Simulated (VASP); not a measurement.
## Cs3N: single point with PBE

The system is Cs3N.

```
Cs N
1.0
     0.00000    4.29183    4.29183
     4.29183    0.00000    4.29183
     4.29183    4.29183    0.00000
Cs N
3 1
Direct
  0.25000 0.25000 0.25000
  0.00000 0.00000 0.00000
  0.75000 0.75000 0.75000
  0.50000 0.50000 0.50000
```

The cell was generated, and may not be a known phase.

| Item | Value |
| --- | --- |
| Program | VASP 6.6.1 |
| Task | single point |
| Functional | PBE |
| Potentials or basis | VASP PAW PBE potentials, release 64 (Cs_sv, N) |
| Cutoff | 600 eV |
| k mesh | 3 × 3 × 3 |
| Occupations | gaussian, width 0.15 eV |
| Spin | no spin polarisation |
| Dipole correction | no |
| Further INCAR settings | ALGO = Normal; EDIFF = 1e-06; NBANDS = 24 |

```json
{"Pressure": "-0.6 GPa", "Band gap on the k mesh": "0.03 eV (least direct gap 0.24 eV)"}
```

Levels at points of the mesh, in eV from the valence-band top:
| k point | band 12 | band 13 | band 14 | band 15 | band 16 | band 17 | band 18 | band 19 | band 20 | band 21 |
| --- | --- | --- | --- | --- | --- | --- | --- | --- | --- | --- |
| (0.00, 0.00, 0.00) | -9.60 | -9.60 | -0.21 | -0.21 | -0.21 | 0.03 | 0.62 | 0.62 | 3.16 | 3.16 |

Wall time 50 s on 1 thread of Intel Xeon 8259CL, with other jobs on the host, peak memory 0.31 GiB.

Caveat: the k points lie up to 0.42 Å⁻¹ apart; the smearing spreads over this small gap; semilocal functionals underestimate gaps, and a narrow one can read as zero; spin-orbit coupling is left out, which moves the levels of the heavy elements; an odd mesh through Γ misses points on the zone boundary, where band edges can lie.
